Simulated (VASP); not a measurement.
A run of VASP 6.6.1:

INCAR

```
SYSTEM = P
  ALGO = Normal
  EDIFF = 1E-6
  ENCUT = 520
  GGA = PS
  ISIF = 2
  ISMEAR = 0
  LASPH = .True.
  LCHARG = .False.
  LREAL = .False.
  LWAVE = .False.
  NBANDS = 18
  NELM = 100
  PREC = Accurate
  SIGMA = 0.05
```

File KPOINTS:

```
k-points
0
Gamma
  8 1 6
  0 0 0
```

Contents of POSCAR:

```
P
1.0
    3.0216177471      0.0000000000      0.0000000000
    0.0000000000     32.0847673518      0.0000000000
    0.0000000000      0.0000000000      4.0819573385
P
4
Direct
    0.0000000000      0.9696876239      0.5826201324
    0.0000000000      0.0303123761      0.4173798676
    0.5000000000      0.0303123761      0.0826201324
    0.5000000000      0.9696876239      0.9173798676
```

Potentials or basis: VASP PAW PBE potentials, release 64 (P).

Command:

```bash
$ cat potpaw_PBE.64/P/POTCAR > POTCAR
$ mpirun -np 1 vasp_std > vasp.out
```

Hardware: 1 thread of Intel(R) Xeon(R) Platinum 8488C (Sapphire Rapids), on a shared host.

Task: Estimate the wall time of this run.

Result: Run time: 2.4 min on 1 thread of Intel(R) Xeon(R) Platinum 8488C (Sapphire Rapids) (shared host), peak memory 0.47 GiB. Counts: scf iterations 22, k points 20.
